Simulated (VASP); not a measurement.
Wanted: the native input for a VASP 6.6.1 run.

```
Task                   : single point
Functional             : PBE
Potentials or basis    : VASP PAW PBE potentials, release 64 (Si, Hf_pv)
Cutoff                 : 400 eV
k mesh                 : 1 × 1 × 1, shifted
Occupations            : fermi-dirac, width 0.2577 eV
Spin                   : no spin polarisation
Dipole correction      : no
Further INCAR settings : ALGO = Normal; EDIFF = 1e-06; NBANDS = 99; ISYM = 0
```

The structure of Hf11Si13 lies in POSCAR:

```
Hf11Si13
1.0
    7.7410930000     -0.0769270000      0.2103670000
   -0.0769270000      7.9026600000      0.0117030000
    0.2103670000      0.0117030000      7.8669780000
Si Hf
13 11
Direct
    0.5555608931      0.9980286280      0.7702910053
    0.8949103004      0.3803420243      0.2209743388
    0.7900527585     -0.0712673885      0.6173912033
    0.1040063526      0.5217296148      0.6594154317
    0.6534590684      0.9760326613      0.1146179977
    0.8142208286      0.6068436029      0.7828675657
    0.7444984680      0.3897612312      0.6288594826
    0.2571139021      0.2054276181      0.3015791579
    0.9791593198      0.3481876935      0.9312852217
    0.4719843738      0.6157561700      0.1673662833
    0.9656479325      0.2320777740      0.4816420658
    0.9546301378      1.0438592340      0.9953190459
    0.4868462515      0.5181473660      0.4927931330
    0.4748076286      0.8693496463      0.4245791897
    0.2899618308      0.2240678791      0.6862025460
    0.8672966272      0.6855210949      0.1004351044
    1.0492669662      0.9429583293      0.3004263409
    0.2292278743      0.5192204401      0.3344620492
    0.0791533851      0.8391106114      0.7159846676
    0.8278473434      0.6357004168      0.4556572595
    0.3149205942      1.0353580241      0.0271258296
    0.6169834687      0.2305196755      0.3674329923
    0.4028049023      0.6229036689      0.7911359736
    0.5911114426      0.3442144788      0.9377456397
```

One way to write it, as run:

INCAR

```
PREC = Accurate
ENCUT = 400
EDIFF = 1E-6
ISMEAR = -1
SIGMA = 0.2577
LREAL = False
LASPH = True
NELM = 120
ALGO = Normal
ISIF = 2
LWAVE = False
LCHARG = False
GGA = PE
NBANDS = 99
ISYM = 0
GGA_COMPAT = False
```

KPOINTS

```
Automatic mesh
0
Gamma
  1 1 1
  0.25 0.25 0.25
```

Potentials or basis: VASP PAW PBE potentials, release 64 (Si, Hf_pv).

Run with:

```sh
$ cat potpaw_PBE.64/Si/POTCAR potpaw_PBE.64/Hf_pv/POTCAR > POTCAR
$ mpirun -np 1 vasp_std > vasp.out
```

It gave:

| Quantity | Value |
| --- | --- |
| Pressure | -0.4 GPa |
| Largest force | 4.753 eV/Å |

Caveat: the k points lie up to 0.81 Å⁻¹ apart, too coarse for converged energies, forces and pressures; the atoms stand as in a frame of molecular dynamics; so wide a smearing shifts energies and pressures.

Wall time 3.5 min on 1 thread of Intel Xeon 8481C, with other jobs on the host, peak memory 0.36 GiB.
